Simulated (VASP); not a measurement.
# AlN (P6_3mc) in VASP: single point with r2SCAN+rVV10

Aim: the single point of AlN with r2SCAN+rVV10.

Everything below comes from runs of VASP 6.6.1. Logs are shortened: lines on timing, memory, paths and dates and some standing lists are left out, and cuts for length are marked.

## (1) The cell of the first run

The structure is hexagonal, space group P6_3mc (No. 186). The conventional cell has a = 3.103 Å, b = 3.103 Å, c = 4.972 Å, α = 90.00°, β = 90.00°, γ = 120.00°. Within 2.5 Å of Al (site symmetry 3m) lie 4 N at 1.89 to 1.90 Å. Within 2.5 Å of N (site symmetry 3m) lie 4 Al at 1.89 to 1.90 Å.

## (2) Single point, r2SCAN+rVV10

The input, POSCAR:

```
AlN
1.0
    3.1032086864      0.0000000000      0.0000000000
   -1.5516043432      2.6874575556      0.0000000000
    0.0000000000      0.0000000000      4.9717104422
Al N
2 2
Direct
    0.3333333333      0.6666666667     -0.0023460808
    0.6666666667      0.3333333333      0.4976539192
    0.3333333333      0.6666666667      0.3793460808
    0.6666666667      0.3333333333      0.8793460808
```

The input, INCAR.step1:

```
SYSTEM = AlN
PREC = Accurate ; ENCUT = 660
ISMEAR = 0 ; SIGMA = 0.02
LREAL = .False. ; LASPH = .True.
NELM = 120 ; NBANDS = 16
GGA = PE ; ALGO = Normal
EDIFF = 1E-5 ; LWAVE = .True.
LCHARG = .False. ; GGA_COMPAT = .False.
```

The input, INCAR.step2:

```
SYSTEM = AlN
PREC = Accurate ; ENCUT = 660
EDIFF = 1E-6 ; ISMEAR = 0
SIGMA = 0.02 ; LREAL = .False.
LASPH = .True. ; NELM = 120
ALGO = Normal ; ISIF = 2
LWAVE = .False. ; LCHARG = .False.
METAGGA = R2SCAN ; LMIXTAU = .True.
LUSE_VDW = .True. ; IVDW_NL = 2
BPARAM = 11.95 ; CPARAM = 0.0093
NBANDS = 16 ; ISTART = 1
GGA_COMPAT = .False.
```

The input, KPOINTS:

```
regular mesh
0
Gamma
  9 9 6
  0 0 0
```

Potentials or basis: VASP PAW PBE potentials, release 64 (Al, N).

On the command line:

```sh
> cat potpaw_PBE.64/Al/POTCAR potpaw_PBE.64/N/POTCAR > POTCAR
> cp INCAR.step1 INCAR
> mpirun -np 1 vasp_std > vasp.out
> cp INCAR.step2 INCAR
> mpirun -np 1 vasp_std > vasp.out
```

OUTCAR:

```text
SYSTEM = AlN
   PREC = Accurate
   ENCUT = 660
   EDIFF = 1E-6
   ISMEAR = 0
   LREAL = .False.
   LASPH = .True.
   NELM = 120
   ISIF = 2
   METAGGA = R2SCAN
   IVDW_NL = 2
   BPARAM = 11.95
   ISTART = 1

 ion  position               nearest neighbor table
   1  0.333  0.667  0.998-   4 1.89   4 1.89   4 1.89   3 1.90   2 3.06   2 3.06   2 3.06   2 3.06
                             2 3.06   2 3.06
   2  0.667  0.333  0.498-   3 1.89   3 1.89   3 1.89   4 1.90   1 3.06   1 3.06   1 3.06   1 3.06
                             1 3.06   1 3.06
   3  0.333  0.667  0.379-   2 1.89   2 1.89   2 1.89   1 1.90
   4  0.667  0.333  0.879-   1 1.89   1 1.89   1 1.89   2 1.90

  LATTYP: Found a hexagonal cell.
 ALAT       =     3.1032086864
 C/A-ratio  =     1.6021192722

  Lattice vectors:

 A1 = (   3.1032086864,   0.0000000000,   0.0000000000)
 A2 = (  -1.5516043432,   2.6874575556,   0.0000000000)
 A3 = (   0.0000000000,   0.0000000000,   4.9717104422)

Analysis of symmetry for initial positions (statically):
=====================================================================
 Subroutine PRICEL returns:
 Original cell was already a primitive cell.

 Routine SETGRP: Setting up the symmetry group for a
 hexagonal supercell.

 Subroutine GETGRP returns: Found 12 space group operations
 (whereof  6 operations were pure point group operations)
 out of a pool of 24 trial point group operations.

The static configuration has the point symmetry C_3v.
 The point group associated with its full space group is C_6v.

Analysis of symmetry for dynamics (positions and initial velocities):
=====================================================================
 Subroutine PRICEL returns:
 Original cell was already a primitive cell.

 Routine SETGRP: Setting up the symmetry group for a
 hexagonal supercell.

 Subroutine GETGRP returns: Found 12 space group operations
 (whereof  6 operations were pure point group operations)
 out of a pool of 24 trial point group operations.

The dynamic configuration has the point symmetry C_3v.
 The point group associated with its full space group is C_6v.

 Subroutine INISYM returns: Found 12 space group operations
 (whereof  6 operations are pure point group operations),
 and found     1 'primitive' translations

----------------------------------------------------------------------------------------

                                     Primitive cell

  volume of cell :      41.4628

  direct lattice vectors                    reciprocal lattice vectors
     3.103208686  0.000000000  0.000000000     0.322247100  0.186049450  0.000000000
    -1.551604343  2.687457556  0.000000000     0.000000000  0.372098900  0.000000000
     0.000000000  0.000000000  4.971710442     0.000000000  0.000000000  0.201138021

  length of vectors
     3.103208686  3.103208686  4.971710442     0.372098900  0.372098900  0.201138021

  position of ions in fractional coordinates (direct lattice)
     0.333333333  0.666666667  0.997653919
     0.666666667  0.333333333  0.497653919
     0.333333333  0.666666667  0.379346081
     0.666666667  0.333333333  0.879346081

  ion indices of the primitive-cell ions
   primitive index   ion index
                 1           1
                 2           2
                 3           3
                 4           4

----------------------------------------------------------------------------------------

 KPOINTS: regular mesh

Automatic generation of k-mesh.
 Grid dimensions read from file:
 generate k-points for:    9    9    6

 Generating k-lattice:

  Cartesian coordinates                     Fractional coordinates (reciprocal lattice)
     0.035805233  0.020672161  0.000000000     0.111111111  0.000000000  0.000000000
     0.000000000  0.041344322  0.000000000     0.000000000  0.111111111  0.000000000
     0.000000000  0.000000000  0.033523004     0.000000000  0.000000000  0.166666667

  Length of vectors
     0.041344322  0.041344322  0.033523004

  Shift w.r.t. Gamma in fractional coordinates (k-lattice)
     0.000000000  0.000000000  0.000000000

 Subroutine IBZKPT returns following result:
 ===========================================

 Found     48 irreducible k-points:

 Following reciprocal coordinates:
            Coordinates               Weight
  0.000000  0.000000  0.000000      1.000000
  0.111111 -0.000000  0.000000      6.000000
  0.222222 -0.000000  0.000000      6.000000
  0.333333 -0.000000  0.000000      6.000000
  0.444444 -0.000000  0.000000      6.000000
  0.111111  0.111111  0.000000      6.000000
[... 16 lines left out ...]
  0.333333  0.222222  0.166667     24.000000
  0.333333  0.333333  0.166667      4.000000
 [... further k-points ...]
   k-points           NKPTS =     48   k-points in BZ     NKDIM =     48   number of bands    NBANDS=     16
   number of dos      NEDOS =    301   number of ions     NIONS =      4
   total plane-waves  NPLWV =  32928
   dimension x,y,z NGX =    28 NGY =   28 NGZ =   42
   dimension x,y,z NGXF=    56 NGYF=   56 NGZF=   84
   ions per type =               2   2
   NGX,Y,Z   is equivalent  to a cutoff of  15.00, 15.00, 14.04 a.u.
   NGXF,Y,Z  is equivalent  to a cutoff of  30.00, 30.00, 28.09 a.u.
 SYSTEM =  AlN
   PREC   = accura    normal or accurate (medium, high low for compatibility)
   ISTART =      1    job   : 0-new  1-cont  2-samecut
   ICHARG =      0    charge: 1-file 2-atom 10-const
   ISPIN  =      1    spin polarized calculation?
   LNONCOLLINEAR =      F non collinear calculations
   LSORBIT =      F    spin-orbit coupling
   LASPH  =      T    aspherical Exc in radial PAW
   ENCUT  =  660.0 eV  48.51 Ry    6.96 a.u.   6.50  6.50 10.41*2*pi/ulx,y,z
   NELM   =    120;   NELMIN=  2; NELMDL=  0     # of ELM steps
   EDIFF  = 0.1E-05   stopping-criterion for ELM
   LREAL  =      F    real-space projection
   EDIFFG = 0.1E-04   stopping-criterion for IOM
   NSW    =      0    number of steps for IOM
   IBRION =     -1    ionic relax: 0-MD 1-quasi-New 2-CG
   NFREE  =      0    steps in history (QN), initial steepest desc. (CG)
   ISIF   =      2    stress and relaxation
   ISYM   =      2    0-nonsym 1-usesym 2-fastsym
   POTIM  = 0.5000    time-step for ionic-motion
   TEBEG  =    0.0;   TEEND  =   0.0 temperature during run
   PSTRESS=    0.0 pullay stress
   NELECT =      16.0000    total number of electrons
   NUPDOWN=      -1.0000    fix difference up-down
   EMIN   =  10.00;   EMAX   =-10.00  energy-range for DOS
   EFERMI =   0.00;   METHOD = LEGACY
   ISMEAR =     0;   SIGMA  =   0.02  broadening in eV -4-tet -1-fermi 0-gaus
   EFERMI_NEDOS =   21; number of points for ismear=-14 and -15
   IALGO  =     38    algorithm
   IMIX   =      4    mixing-type and parameters
     AMIX     =   0.40;   BMIX     =  1.00
     AMIX_MAG =   1.60;   BMIX_MAG =  1.00
  volume/ion in A,a.u.               =      10.37        69.95
  Fermi-wavevector in a.u.,A,eV,Ry     =   1.191869  2.252307 19.327794  1.420553
  Thomas-Fermi vector in A             =   2.327921
   LORBIT       =      0    0 simple, 1 ext, 2 COOP (PROOUT), +10 PAW based schemes
   METAGGA = R2SCAN    functional components
   LHFCALC =     F    Hartree Fock is set to
   AEXX    =    0.0000 exact exchange contribution
   IVDW_NL    =     2    kernel type
   BPARAM     =11.9500
   IVDW    =     0    specifies the selected vdW correction
   LEPSILON=     F    determine dielectric tensor
   LRPA    =     F    only Hartree local field effects (RPA)
 non-spin polarized calculation
 Gauss-broadening in eV      SIGMA  =   0.02
  energy-cutoff  :      660.00
  volume of cell :       41.46
 maximum number of plane-waves:      1640
 NGX is ok and might be reduce to    28

 number of electron      16.0000001 magnetization

 Free energy of the ion-electron system (eV)
  ---------------------------------------------------
  ext. energy  EPLUGINS =         0.00000000
  ---------------------------------------------------
  free energy    TOTEN  =       -38.08116602 eV

  energy without entropy =      -38.08116602  energy(sigma->0) =      -38.08116602

 E-fermi :   6.0310     XC(G=0): -11.4714

 val. band max:        5.9481020676   @ k =   0.0000   0.0000   0.0000
 cond. band min:      10.8564725914   @ k =   0.0000   0.0000   0.0000
 fundamental gap:      4.9083705238
 Fermi energy:         6.0309819920

 k-point     1 :       0.0000    0.0000    0.0000
  band No.  band energies     occupation
      1     -10.0655      2.00000
      2      -7.9249      2.00000
      3      -0.1580      2.00000
      4       5.0568      2.00000
      5       5.0568      2.00000
      6       5.7196      2.00000
[... 8 lines left out ...]
     15      20.0814      0.00000
     16      20.0814      0.00000

 k-point     2 :       0.1111   -0.0000    0.0000
  band No.  band energies     occupation
      1      -9.9067      2.00000
      2      -7.8369      2.00000
      3       0.0339      2.00000
      4       4.3518      2.00000
      5       4.8542      2.00000
      6       5.0486      2.00000
[... 8 lines left out ...]
     15      19.9205      0.00000
     16      20.0447      0.00000

 k-point     3 :       0.2222   -0.0000    0.0000
  band No.  band energies     occupation
      1      -9.4576      2.00000
      2      -7.6174      2.00000
      3       0.5902      2.00000
      4       2.8310      2.00000
      5       3.7717      2.00000
      6       4.4376      2.00000
[... 8 lines left out ...]
     15      19.1642      0.00000
     16      19.8232      0.00000

 k-point     4 :       0.3333   -0.0000    0.0000
  band No.  band energies     occupation
      1      -8.8155      2.00000
      2      -7.4067      2.00000
      3       1.3744      2.00000
      4       1.4381      2.00000
      5       2.5628      2.00000
      6       4.0494      2.00000
[... 8 lines left out ...]
     15      19.1027      0.00000
     16      21.4582      0.00000
[... 324 lines left out ...]
 k-point    22 :       0.2222    0.2222    0.1667
  band No.  band energies     occupation
      1      -8.4097      2.00000
      2      -7.4198      2.00000
      3       1.2845      2.00000
      4       1.4985      2.00000
      5       2.8137      2.00000
      6       3.2527      2.00000
[... 8 lines left out ...]
     15      19.2371      0.00000
     16      22.0763      0.00000

 k-point    23 :       0.3333    0.2222    0.1667
  band No.  band energies     occupation
      1      -7.8980      2.00000
      2      -7.4106      2.00000
      3       0.8558      2.00000
      4       1.5667      2.00000
      5       2.3917      2.00000
      6       3.4160      2.00000
[... 8 lines left out ...]
     15      19.7355      0.00000
     16      21.9370      0.00000

 k-point    24 :       0.3333    0.3333    0.1667
  band No.  band energies     occupation
      1      -7.5617      2.00000
      2      -7.5617      2.00000
      3       1.1366      2.00000
      4       1.7324      2.00000
      5       1.7324      2.00000
      6       3.1726      2.00000
[... 8 lines left out ...]
     15      19.9843      0.00000
     16      22.2265      0.00000

 [... further k-points ...]
[... 5 lines left out ...]
  --------------------------------------------------------------------------------------
  -------------------------------------------------------------------------------------
  Total       -0.0700671     -0.0700671     -0.0718057      0.0000000     -0.0000000      0.0000000
  in kB       -2.7074878     -2.7074878     -2.7746680      0.0000000     -0.0000000      0.0000000
  external PRESSURE =      -2.7298812 kB  Pullay stress =       0.0000000 kB

 VOLUME and BASIS-vectors are now :
 -----------------------------------------------------------------------------
  energy-cutoff  :      660.00
  volume of cell :       41.46
      direct lattice vectors                 reciprocal lattice vectors
     3.103208686  0.000000000  0.000000000     0.322247100  0.186049450  0.000000000
    -1.551604343  2.687457556  0.000000000     0.000000000  0.372098900  0.000000000
     0.000000000  0.000000000  4.971710442     0.000000000  0.000000000  0.201138021

 POSITION                                       TOTAL-FORCE (eV/Angst)
 -----------------------------------------------------------------------------------
     -0.00000      1.79164      4.96005         0.000000     -0.000000      0.003819
      1.55160      0.89582      2.47419        -0.000000      0.000000      0.003819
     -0.00000      1.79164      1.88600        -0.000000      0.000000     -0.003819
      1.55160      0.89582      4.37185         0.000000      0.000000     -0.003819
 -----------------------------------------------------------------------------------
    total drift:                               -0.000000      0.000000      0.023287

  FREE ENERGIE OF THE ION-ELECTRON SYSTEM (eV)
  ---------------------------------------------------
  free  energy   TOTEN  =       -38.0811660181 eV

  energy  without entropy=      -38.0811660181  energy(sigma->0) =      -38.08116602
```

Run time: 3.4 min. Hardware: 1 thread of Intel Xeon (Emerald Rapids), shared host; peak memory 0.33 GiB.

What came out:

```yaml
Free_energy: -38.0812 eV
Pressure: -0.3 GPa
Largest_force: 0.004 eV/Å
Band_gap_on_the_k_mesh: 4.91 eV
```

Forces in eV/Å, atoms in the order of the input:
```
Al   0.000  0.000  0.004
Al   0.000  0.000  0.004
N    0.000  0.000 -0.004
N    0.000  0.000 -0.004
```

Levels at points of the mesh, in eV from the valence-band top:
| k point | band 6 | band 7 | band 8 | band 9 | band 10 | band 11 |
| --- | --- | --- | --- | --- | --- | --- |
| (0.00, 0.00, 0.00) | -0.23 | -0.23 | 0.00 | 4.91 | 7.54 | 11.61 |
| (0.00, 0.00, 0.50) | -0.57 | -0.57 | -0.57 | 7.25 | 7.25 | 11.31 |

Caveat: the PAW data sets were made with another functional, which shifts forces and pressure a little.
